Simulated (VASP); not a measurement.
# Ca2Al3O3 (P-3m1) in VASP: single point with PBE

Aim: the single point of Ca2Al3O3 with PBE.

Program: VASP 6.6.1. These are calculated values, not measurements. Logs are shortened: lines on timing, memory, paths and dates and some standing lists are left out, and cuts for length are marked.

## 1. The cell of the first run

The structure is trigonal, space group P-3m1 (No. 164). Conventional cell: a = 3.168 Å, b = 3.168 Å, c = 12.888 Å, α = 90.00°, β = 90.00°, γ = 120.00°. Ca (site symmetry 3m) has 6 O at 2.33 to 2.40 Å and 1 Al at 2.91 Å and 6 Ca at 3.17 Å within 3.2 Å. Al (site symmetry 3m) has 3 O at 2.28 Å and 3 Al at 2.78 Å and 1 Ca at 2.91 Å within 3.0 Å. Within 3.7 Å of Al (site symmetry -3m) lie 12 Al at 2.78 to 3.17 Å. Within 3.0 Å of O (site symmetry 3m) lie 3 Al at 2.28 Å and 3 Ca at 2.40 Å. Within 3.2 Å of O (site symmetry -3m) lie 6 Ca at 2.33 Å and 6 O at 3.17 Å.

## 2. Single point, PBE

INCAR

```
SYSTEM = Ca2Al3O3
PREC = Accurate
ENCUT = 600
EDIFF = 1E-6
ISMEAR = 0
SIGMA = 0.2
LREAL = .False.
LASPH = .True.
NELM = 120
ALGO = Normal
ISIF = 2
LWAVE = .False.
LCHARG = .False.
GGA = PE
NBANDS = 34
GGA_COMPAT = .False.
```

KPOINTS

```
regular mesh
0
Gamma
  5 5 2
  0 0 0
```

POSCAR

```
Ca2Al3O3
1.0
    3.1680346053      0.0000000000      0.0000000000
   -1.5840173027      2.7435984483      0.0000000000
    0.0000000000      0.0000000000     12.8879917391
Ca Al O
2 3 3
Direct
    0.3333333333      0.6666666667      0.1118361344
    0.6666666667      0.3333333333      0.8881638656
    0.3333333333      0.6666666667      0.3379382968
    0.6666666667      0.3333333333      0.6620617032
    0.0000000000      0.0000000000      0.5000000000
    0.6666666667      0.3333333333      0.2326053308
    0.3333333333      0.6666666667      0.7673946692
    0.0000000000      0.0000000000      0.0000000000
```

Potentials or basis: VASP PAW PBE potentials, release 64 (Ca_sv, Al, O).

Started as:

```bash
cat potpaw_PBE.64/Ca_sv/POTCAR potpaw_PBE.64/Al/POTCAR potpaw_PBE.64/O/POTCAR > POTCAR
mpirun -np 1 vasp_std > vasp.out
```

OUTCAR:

```text
SYSTEM = Ca2Al3O3
   PREC = Accurate
   ENCUT = 600
   EDIFF = 1E-6
   ISMEAR = 0
   LREAL = .False.
   LASPH = .True.
   NELM = 120
   ISIF = 2
   GGA = PE

 ion  position               nearest neighbor table
   1  0.333  0.667  0.112-   8 2.33   8 2.33   8 2.33   6 2.40   6 2.40   6 2.40   3 2.91
   2  0.667  0.333  0.888-   8 2.33   8 2.33   8 2.33   7 2.40   7 2.40   7 2.40   4 2.91
   3  0.333  0.667  0.338-   6 2.28   6 2.28   6 2.28   5 2.78   5 2.78   5 2.78   1 2.91
   4  0.667  0.333  0.662-   7 2.28   7 2.28   7 2.28   5 2.78   5 2.78   5 2.78   2 2.91
   5  0.000  0.000  0.500-   3 2.78   4 2.78   4 2.78   3 2.78   4 2.78   3 2.78
   6  0.667  0.333  0.233-   3 2.28   3 2.28   3 2.28   1 2.40   1 2.40   1 2.40
   7  0.333  0.667  0.767-   4 2.28   4 2.28   4 2.28   2 2.40   2 2.40   2 2.40
   8  0.000  0.000  0.000-   1 2.33   2 2.33   2 2.33   1 2.33   2 2.33   1 2.33

  LATTYP: Found a hexagonal cell.
 ALAT       =     3.1680346053
 C/A-ratio  =     4.0681347728

  Lattice vectors:

 A1 = (   3.1680346053,   0.0000000000,   0.0000000000)
 A2 = (  -1.5840173027,   2.7435984483,   0.0000000000)
 A3 = (   0.0000000000,   0.0000000000,  12.8879917391)

Analysis of symmetry for initial positions (statically):
=====================================================================
 Subroutine PRICEL returns:
 Original cell was already a primitive cell.

 Routine SETGRP: Setting up the symmetry group for a
 hexagonal supercell.

 Subroutine GETGRP returns: Found 12 space group operations
 (whereof 12 operations were pure point group operations)
 out of a pool of 24 trial point group operations.

The static configuration has the point symmetry D_3d.

Analysis of symmetry for dynamics (positions and initial velocities):
=====================================================================
 Subroutine PRICEL returns:
 Original cell was already a primitive cell.

 Routine SETGRP: Setting up the symmetry group for a
 hexagonal supercell.

 Subroutine GETGRP returns: Found 12 space group operations
 (whereof 12 operations were pure point group operations)
 out of a pool of 24 trial point group operations.

The dynamic configuration has the point symmetry D_3d.

 Subroutine INISYM returns: Found 12 space group operations
 (whereof 12 operations are pure point group operations),
 and found     1 'primitive' translations
[... 94 lines left out ...]
   EDIFFG = 0.1E-04   stopping-criterion for IOM
   NSW    =      0    number of steps for IOM
   IBRION =     -1    ionic relax: 0-MD 1-quasi-New 2-CG
   NFREE  =      0    steps in history (QN), initial steepest desc. (CG)
   ISIF   =      2    stress and relaxation
   ISYM   =      2    0-nonsym 1-usesym 2-fastsym
   POTIM  = 0.5000    time-step for ionic-motion
   TEBEG  =    0.0;   TEEND  =   0.0 temperature during run
   PSTRESS=    0.0 pullay stress
   NELECT =      47.0000    total number of electrons
   NUPDOWN=      -1.0000    fix difference up-down
   EMIN   =  10.00;   EMAX   =-10.00  energy-range for DOS
   EFERMI =   0.00;   METHOD = LEGACY
   ISMEAR =     0;   SIGMA  =   0.20  broadening in eV -4-tet -1-fermi 0-gaus
   EFERMI_NEDOS =   21; number of points for ismear=-14 and -15
   IALGO  =     38    algorithm
   IMIX   =      4    mixing-type and parameters
     AMIX     =   0.40;   BMIX     =  1.00
     AMIX_MAG =   1.60;   BMIX_MAG =  1.00
  volume/ion in A,a.u.               =      14.00        94.49
  Fermi-wavevector in a.u.,A,eV,Ry     =   1.225582  2.316013 20.436633  1.502050
  Thomas-Fermi vector in A             =   2.360614
   LORBIT       =      0    0 simple, 1 ext, 2 COOP (PROOUT), +10 PAW based schemes
   GGA     = PE    functional components
   LHFCALC =     F    Hartree Fock is set to
   AEXX    =    0.0000 exact exchange contribution
   IVDW    =     0    specifies the selected vdW correction
   LEPSILON=     F    determine dielectric tensor
   LRPA    =     F    only Hartree local field effects (RPA)
 non-spin polarized calculation
 Gauss-broadening in eV      SIGMA  =   0.20
  energy-cutoff  :      600.00
  volume of cell :      112.02
 maximum number of plane-waves:      3772
 NGX is ok and might be reduce to    28

 number of electron      47.0000002 magnetization

 Free energy of the ion-electron system (eV)
  ---------------------------------------------------
  ext. energy  EPLUGINS =         0.00000000
  ---------------------------------------------------
  free energy    TOTEN  =       -43.09705420 eV

  energy without entropy =      -43.02193702  energy(sigma->0) =      -43.05949561

 E-fermi :   7.0601     XC(G=0): -10.4583

 val. band max:        6.9625002076   @ k =   0.4000  -0.0000   0.5000
 cond. band min:       7.0752674363   @ k =   0.4000   0.2000   0.0000
 fundamental gap:      0.1127672287
 Fermi energy:         7.0601097672

 k-point     1 :       0.0000    0.0000    0.0000
  band No.  band energies     occupation
      1     -34.3471      2.00000
      2     -34.2921      2.00000
      3     -16.2936      2.00000
      4     -15.5608      2.00000
      5     -15.0234      2.00000
      6     -15.0234      2.00000
[... 359 lines left out ...]
     33      11.4707      0.00000
     34      12.1547      0.00000

------------------------ aborting loop because EDIFF is reached ----------------------------------------

  FORCE on cell =-STRESS in cart. coord.  units (eV):
  Direction    XX          YY          ZZ          XY          YZ          ZX
  --------------------------------------------------------------------------------------
  -------------------------------------------------------------------------------------
  Total       -0.0039505     -0.0039505      0.1916663      0.0000000      0.0000000      0.0000000
  in kB       -0.0565030     -0.0565030      2.7413255      0.0000000      0.0000000      0.0000000
  external PRESSURE =       0.8761065 kB  Pullay stress =       0.0000000 kB

 VOLUME and BASIS-vectors are now :
 -----------------------------------------------------------------------------
  energy-cutoff  :      600.00
  volume of cell :      112.02
      direct lattice vectors                 reciprocal lattice vectors
     3.168034605  0.000000000  0.000000000     0.315653118  0.182242412  0.000000000
    -1.584017303  2.743598448  0.000000000     0.000000000  0.364484825  0.000000000
     0.000000000  0.000000000 12.887991739     0.000000000  0.000000000  0.077591608

 POSITION                                       TOTAL-FORCE (eV/Angst)
 -----------------------------------------------------------------------------------
     -0.00000      1.82907      1.44134        -0.000000      0.000000     -0.013371
      1.58402      0.91453     11.44665         0.000000     -0.000000      0.013371
     -0.00000      1.82907      4.35535         0.000000      0.000000     -0.020737
      1.58402      0.91453      8.53265        -0.000000     -0.000000      0.020737
      0.00000      0.00000      6.44400        -0.000000      0.000000      0.000000
      1.58402      0.91453      2.99782         0.000000     -0.000000      0.053582
     -0.00000      1.82907      9.89018        -0.000000      0.000000     -0.053582
      0.00000      0.00000      0.00000        -0.000000      0.000000      0.000000
 -----------------------------------------------------------------------------------
    total drift:                                0.000000      0.000000      0.000000

  FREE ENERGIE OF THE ION-ELECTRON SYSTEM (eV)
  ---------------------------------------------------
  free  energy   TOTEN  =       -43.0970542011 eV

  energy  without entropy=      -43.0219370233  energy(sigma->0) =      -43.05949561
```

OSZICAR:

```text
N       E                     dE             d eps       ncg     rms          rms(c)
DAV:   1     0.403666465618E+03    0.40367E+03   -0.23867E+04   680   0.144E+03
DAV:   2    -0.142115860083E+02   -0.41788E+03   -0.40151E+03   814   0.368E+02
DAV:   3    -0.470297926703E+02   -0.32818E+02   -0.31905E+02  1044   0.960E+01
DAV:   4    -0.481999272512E+02   -0.11701E+01   -0.11617E+01  1016   0.160E+01
DAV:   5    -0.482481534369E+02   -0.48226E-01   -0.48204E-01   956   0.254E+00    0.135E+01
DAV:   6    -0.435356487146E+02    0.47125E+01   -0.27853E+01   874   0.286E+01    0.664E+00
DAV:   7    -0.431272994038E+02    0.40835E+00   -0.36961E+00   840   0.103E+01    0.348E+00
DAV:   8    -0.431056746963E+02    0.21625E-01   -0.56334E-01   876   0.389E+00    0.156E+00
DAV:   9    -0.430970277126E+02    0.86470E-02   -0.99583E-02  1000   0.169E+00    0.516E-01
DAV:  10    -0.430964016750E+02    0.62604E-03   -0.13964E-02   876   0.993E-01    0.303E-01
DAV:  11    -0.430968716526E+02   -0.46998E-03   -0.47416E-03   808   0.406E-01    0.154E-01
DAV:  12    -0.430970607941E+02   -0.18914E-03   -0.20947E-03   984   0.300E-01    0.604E-02
DAV:  13    -0.430970458913E+02    0.14903E-04   -0.35038E-04   858   0.121E-01    0.212E-02
DAV:  14    -0.430970535330E+02   -0.76417E-05   -0.10709E-04   880   0.497E-02    0.675E-03
DAV:  15    -0.430970542011E+02   -0.66809E-06   -0.66831E-06   920   0.198E-02
   1 F= -.43097054E+02 E0= -.43059496E+02  d E =-.751172E-01
```

stdout:

```text
POSCAR found type information on POSCAR CaAlO
 POSCAR found :  3 types and       8 ions
 scaLAPACK will be used
 LDA part: xc-table for (Slater+PW92), standard interpolation
 POSCAR, INCAR and KPOINTS ok, starting setup
 FFT: planning ... GRIDC
 FFT: planning ... GRID_SOFT
 FFT: planning ... GRID
 WAVECAR not read
 entering main loop
```

It took 1.7 min on 1 thread of Intel Xeon 8481C, shared host; peak memory 0.3 GiB.

What came out:

```yaml
Free_energy: -43.0971 eV
Pressure: 0.1 GPa
Largest_force: 0.054 eV/Å
Band_gap_on_the_k_mesh: zero (an odd number of electrons rules out a gap without spin polarisation)
```

Forces on the atoms (eV/Å):
```
Ca   0.000  0.000 -0.013
Ca   0.000  0.000  0.013
Al   0.000  0.000 -0.021
Al   0.000  0.000  0.021
Al   0.000  0.000  0.000
O    0.000  0.000  0.054
O    0.000  0.000 -0.054
O    0.000  0.000  0.000
```

Stress tensor (GPa, compression positive):
```
-0.01  0.00  0.00
 0.00 -0.01  0.00
 0.00  0.00  0.27
```

Levels at points of the mesh, in eV from the Fermi level:
```tsv
k point	band 21	band 22	band 23	band 24	band 25	band 26
(0.00, 0.00, 0.00)	-3.98	-3.97	-1.33	0.95	1.33	2.22
(0.00, 0.00, 0.50)	-3.98	-3.98	-0.98	0.57	1.33	1.99
```

Caveat: the k points lie up to 0.46 Å⁻¹ apart, too coarse for converged energies and pressures of a metal.

The gap in the log of VASP goes by the Fermi energy; the results here count the filled bands.